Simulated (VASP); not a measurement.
Set up this calculation in VASP 6.6.1, as the native input.

| Quantity | Value |
| --- | --- |
| Task | single point |
| Functional | PBEsol |
| Potentials or basis | VASP PAW PBE potentials, release 64 (Cd, Se, Te, Zn) |
| Cutoff | 400 eV |
| k mesh | 4 × 4 × 1 |
| Occupations | fermi-dirac, width 0.05 eV |
| Spin | no spin polarisation |
| Dipole correction | no |
| Further INCAR settings | ALGO = Normal; EDIFF = 1e-06; NBANDS = 46 |

The structure of ZnCd3TeSe3 lies in POSCAR:

```
ZnCd3TeSe3
1.0
    3.0329650000      3.0329650000      0.0000000000
   -3.0329650000      3.0329650000      0.0000000000
    0.0000000000      0.0000000000     12.1687940000
Cd Se Te Zn
3 3 1 1
Direct
    0.9694630000      0.0166040000      0.9919140000
    0.9850520000      0.9984950000      0.5018860000
    0.4864770000      0.4782900000      0.2579300000
    0.4837450000      0.0115430000      0.1268240000
    0.5089400000      0.0037170000      0.6191370000
    0.0044320000      0.4961420000      0.3737610000
    0.9731070000      0.5073960000      0.8778320000
    0.4946360000      0.4877250000      0.7552930000
```

One way to write it, as run:

INCAR

```
SYSTEM = ZnCd3TeSe3
PREC = Accurate ; ENCUT = 400
EDIFF = 1E-6 ; ISMEAR = -1
SIGMA = 0.05 ; LREAL = .False.
LASPH = .True. ; NELM = 120
ALGO = Normal ; ISIF = 2
LWAVE = .False. ; LCHARG = .False.
GGA = PS ; NBANDS = 46
GGA_COMPAT = .False.
```

KPOINTS

```
regular mesh
0
Gamma
  4 4 1
  0 0 0
```

Potentials or basis: VASP PAW PBE potentials, release 64 (Cd, Se, Te, Zn).

Command:

```sh
$ cat potpaw_PBE.64/Cd/POTCAR potpaw_PBE.64/Se/POTCAR potpaw_PBE.64/Te/POTCAR potpaw_PBE.64/Zn/POTCAR > POTCAR
$ mpirun -np 1 vasp_std > vasp.out
```

It gave:

* Pressure: 1.7 GPa
* Largest force: 2.394 eV/Å
* Band gap on the k mesh: 0.60 eV

Caveat: the k points lie up to 0.52 Å⁻¹ apart; semilocal functionals underestimate gaps, and a narrow one can read as zero; the PAW data sets were made with another functional, which shifts forces and pressure a little; spin-orbit coupling is left out, which moves the levels of the heavy elements.

It took 68 s on 1 thread of Intel Xeon 8481C, on a shared host, peak memory 0.27 GiB.
